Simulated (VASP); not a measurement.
Set up this calculation in VASP 6.6.1, as the native input.

```
Task                   : single point
Functional             : PBE
Potentials or basis    : VASP PAW PBE potentials, release 64 (Ga_d, As)
Cutoff                 : 520 eV
k mesh                 : 12 × 12 × 12
Occupations            : gaussian, width 0.1 eV
Spin                   : no spin polarisation
Dipole correction      : no
Further INCAR settings : ALGO = Normal; EDIFF = 1e-07; NBANDS = 26
```

The structure of GaAs lies in POSCAR:

```
GaAs
1.0
    1.8329720263     -6.2568177611      0.0000000000
    1.8329720263      6.2568177611      0.0000000000
    0.0000000000      0.0000000000      3.6493087675
Ga As
2 2
Direct
    0.6718034477      0.3281965523      0.7500000000
    0.3281965523      0.6718034477      0.2500000000
    0.8841097468      0.1158902532      0.7500000000
    0.1158902532      0.8841097468      0.2500000000
```

The input as run:

INCAR

```
ALGO     = Normal         # electronic algorithm
EDIFF    = 1E-7           # SCF threshold, eV
ENCUT    = 520            # plane-wave cutoff, eV
GGA      = PE             # functional
ISIF     = 2              # what is computed and relaxed
ISMEAR   = 0              # smearing method
LASPH    = T              # aspherical terms in the spheres
LCHARG   = F              # write CHGCAR
LREAL    = F              # projectors in reciprocal space
LWAVE    = F              # write WAVECAR
NBANDS   = 26             # bands
NELM     = 100            # most SCF steps
PREC     = Accurate       # precision mode
SIGMA    = 0.1            # smearing width, eV
```

KPOINTS

```
k-points
0
Gamma
  12 12 12
```

Potentials or basis: VASP PAW PBE potentials, release 64 (Ga_d, As).

Run with:

```bash
$ cat potpaw_PBE.64/Ga_d/POTCAR potpaw_PBE.64/As/POTCAR > POTCAR
$ mpirun -np 1 vasp_std > vasp.out
```

Results of the run:

```yaml
Pressure: 0.2 GPa
Largest_force: 0.023 eV/Å
Band_gap_on_the_k_mesh: zero (bands 18 and 19 overlap by 2.50 eV)
```

Wall time 8.4 min on 1 thread of Intel(R) Xeon(R) Platinum 8488C (Sapphire Rapids) (shared host), peak memory 0.68 GiB.
